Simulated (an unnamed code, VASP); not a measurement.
**Two plane-wave programs on WS2**

```
W S
1.0
     3.17587    0.00000    0.00000
    -1.58793    2.75038    0.00000
     0.00000    0.00000   17.21911
W S
1 2
Cartesian
  0.0000 1.8336 0.0000
  1.5107 0.9168 15.6202
  1.6652 0.9168 1.5989
```

Change from the starting cell: mode 4 frozen in at -0.076 Å, equal normal strain along x, y and z +0.0167.

Alike in both runs: task single point; functional PBEsol; dispersion D3(BJ); k mesh 12 × 12 × 2; occupations gaussian, width 0.05 eV; no spin polarisation.

|  | VASP | unnamed code |
| --- | --- | --- |
| version | VASP 6.6.1 | unnamed code |
| potentials or method | VASP PAW PBE potentials, release 64 (W_sv, S) | scalar-relativistic, plane waves, PAW |
| plane-wave cutoff (eV) | 520 | 420 |
| valence electrons in the cell | 26 | 26 |

The unnamed code gave:

```
gap on the k mesh at the Fermi level (eV) : 1.87
least direct gap on the mesh (eV)         : 1.89
rms of the force components (eV/Å)        : 0.503
```

Problem. Estimate VASP's values.

Solution. gap on the k mesh at the Fermi level (eV): 1.87; least direct gap on the mesh (eV): 1.90; rms of the force components (eV/Å): 0.497.

VASP's potentials were made for PBE, not for PBEsol. Atom by atom the forces differ by 0.010 eV/Å (rms over components).

Spin-orbit coupling is off throughout.

Run times:

|  | VASP | unnamed code |
| --- | --- | --- |
| wall time | not given | 8.2 s |
| run on | 1 core | 1 thread |
| processor | Intel Xeon 6975P-C (Granite Rapids) | Intel Xeon 6975P-C (Granite Rapids) |
| launch command | `mpirun -np 1 vasp_std > vasp.out` | `dft run input.yaml --threads 1 --pin off --max-ram 2048MiB --backend cpu --events-out ev --progress --plain --runs-dir out` |

Each time is that of a single run on a host shared with other jobs, which can slow it. A time includes anything else that the run computed. The unnamed code was a development build.
